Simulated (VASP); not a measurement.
Runs of VASP 6.6.1 on N. The structure is that of space group P6_3/mmc (No. 194), or close to it. The cells are those of the table. 

| cell | gap on the mesh (eV) | pressure (GPa) |
| --- | --- | --- |
| a = 3.484, b = 3.484, c = 6.361 Å, angles 90.0, 90.0, 120.0°, 2 atoms | none | -8.6 |
| a = 3.339, b = 3.339, c = 5.419 Å, angles 90.0, 90.0, 120.0°, 2 atoms | none | -14.2 |
| a = 3.339, b = 3.339, c = 5.890 Å, angles 90.0, 90.0, 120.0°, 2 atoms | none | (b) |
| a = 3.339, b = 3.339, c = 5.654 Å, angles 90.0, 90.0, 120.0°, 2 atoms | none | -13.1 |
| a = 3.629, b = 3.629, c = 5.419 Å, angles 90.0, 90.0, 120.0°, 2 atoms | none | -10.2 |
| a = 3.484, b = 3.484, c = 5.419 Å, angles 90.0, 90.0, 120.0°, 2 atoms | none | -12.0 |
| a = 3.339, b = 3.339, c = 6.361 Å, angles 90.0, 90.0, 120.0°, 2 atoms | none | (a) |
| a = 3.339, b = 3.339, c = 6.126 Å, angles 90.0, 90.0, 120.0°, 2 atoms | none | -11.3 |

Alike in all rows: task single point; level LDA; potentials or basis VASP PAW LDA potentials, release 64 (N); no spin polarisation; k mesh 15 × 15 × 8; cutoff (eV) 520; smearing gaussian 0.15 eV.

Question: Estimate the missing entries.

Answer: (a) -10.5; (b) -12.1.

Caveats: the nearest neighbours stand farther apart than a usual bond; the cell stands under tension (at least some runs); the stress differs along the axes, from -12 to -7 GPa (at least some runs).

A gap of «none» marks levels without a gap at the run's occupations.

Time and hardware: 8 timed runs behind this (LDA single point; inputs of 2 atoms) took 29 to 38 s of wall time each (median 34 s), on one MPI rank of Intel Xeon Platinum 8488C (Sapphire Rapids). Launch command: `mpirun -np 1 vasp_std > vasp.out`. The hosts were shared with other jobs.
